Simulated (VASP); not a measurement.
Crystal: Si2Ni.

```
Si Ni
1.0
     4.31539    0.00000    0.00000
     0.00000    5.26690    0.00000
     0.00000    0.00000    3.28795
Si Ni
4 2
Direct
  0.20040 0.37870 0.00000
  0.79960 0.62130 0.00000
  0.70040 0.12130 0.50000
  0.29960 0.87870 0.50000
  0.00000 0.00000 0.00000
  0.50000 0.50000 0.50000
```

| Property | Result |
| --- | --- |
| Program | VASP 6.6.1 |
| Task | relaxation of cell and atoms |
| Functional | PBE |
| Potentials or basis | VASP PAW PBE potentials, release 64 (Si, Ni) |
| Cutoff | 600 eV |
| k mesh | 4 × 4 × 6 |
| Occupations | gaussian, width 0.1 eV |
| Spin | no spin polarisation |

At the start: pressure 34.1 GPa; volume 12.46 Å³/atom.

**Question.** Where does the relaxation end?

**Answer.** Over 31 steps the energy falls by 487.0 meV/atom and the volume is 13.72 Å³/atom (+10.1 %); space group Pnnm (No. 58, to 0.1 Å) before and after.

The path:
| step | energy change (eV) | largest force (eV/Å) | pressure (GPa) | volume (Å³) |
| --- | --- | --- | --- | --- |
| 1 | 0.0000 | 1.9123 | 34.15 | 74.73 |
| 2 | -0.6433 | 0.1682 | -14.86 | 107.19 |
| 3 | -1.5679 | 0.2491 | -1.48 | 90.43 |
| 4 | -1.5908 | 0.2466 | -0.97 | 90.09 |
| 5 | -1.6720 | 0.3346 | -0.48 | 89.47 |
| 6 | -1.8706 | 0.7694 | 1.35 | 87.35 |
| 7 | -1.7167 | 1.8591 | 8.94 | 81.92 |
| 8 | -1.9340 | 1.1132 | 3.01 | 85.79 |
| 9 | -1.9161 | 1.4654 | 5.40 | 83.95 |
| 10 | -1.9432 | 1.2851 | 3.97 | 84.95 |
| 11 | -1.9704 | 1.2615 | 3.56 | 85.00 |
| 12 | -2.0335 | 1.1913 | 2.67 | 85.12 |
| 13 | -2.0770 | 1.1247 | 1.18 | 85.22 |
| 14 | -2.0818 | 1.1243 | 0.78 | 85.21 |
| 15 | -2.1415 | 1.0508 | 0.11 | 85.37 |
| 16 | -2.2778 | 0.9044 | -1.55 | 85.83 |
| 17 | -2.3751 | 1.0378 | -3.83 | 86.69 |
| 18 | -2.4482 | 1.0491 | -3.31 | 86.08 |
| 19 | -2.6022 | 1.0272 | -1.64 | 84.22 |
| 20 | -2.3708 | 1.9214 | 4.90 | 80.47 |
| 21 | -2.6125 | 1.0927 | -0.79 | 83.54 |
| 22 | -2.7778 | 0.7738 | -0.30 | 82.75 |
| 23 | -2.8812 | 0.4044 | 1.12 | 81.62 |
| 24 | -2.8832 | 0.3621 | 1.43 | 81.42 |
| 25 | -2.8987 | 0.2723 | 0.24 | 82.06 |
| 26 | -2.9066 | 0.1793 | -1.19 | 82.87 |
| 27 | -2.9158 | 0.1171 | -0.45 | 82.49 |
| 28 | -2.9200 | 0.0872 | 0.36 | 82.05 |
| 29 | -2.9200 | 0.0893 | 0.36 | 82.01 |
| 30 | -2.9215 | 0.0574 | 0.10 | 82.18 |
| 31 | -2.9218 | 0.0365 | -0.15 | 82.31 |

Final structure:
```
CELL_PARAMETERS angstrom
5.55741 0.00000 0.00000
0.00000 5.60818 0.00000
0.00000 0.00000 2.64086
ATOMIC_POSITIONS crystal
Si 0.17838 0.37871 0.00000
Si 0.82162 0.62129 0.00000
Si 0.67838 0.12129 0.50000
Si 0.32162 0.87871 0.50000
Ni 0.00000 0.00000 0.00000
Ni 0.50000 0.50000 0.50000
```

Caveat: the k points lie up to 0.40 Å⁻¹ apart in the final cell, too coarse for converged energies and pressures of a metal; a cell axis changed by over 15 % at a fixed basis, so the end point is rough.

Cost: the PBE cell relaxation behind this (6 atoms in its input) took 11 min of wall time on one MPI rank of Intel Xeon 6975P-C (Granite Rapids). The command was `mpirun -np 1 vasp_std > vasp.out`. The host was shared, so the time is rough.
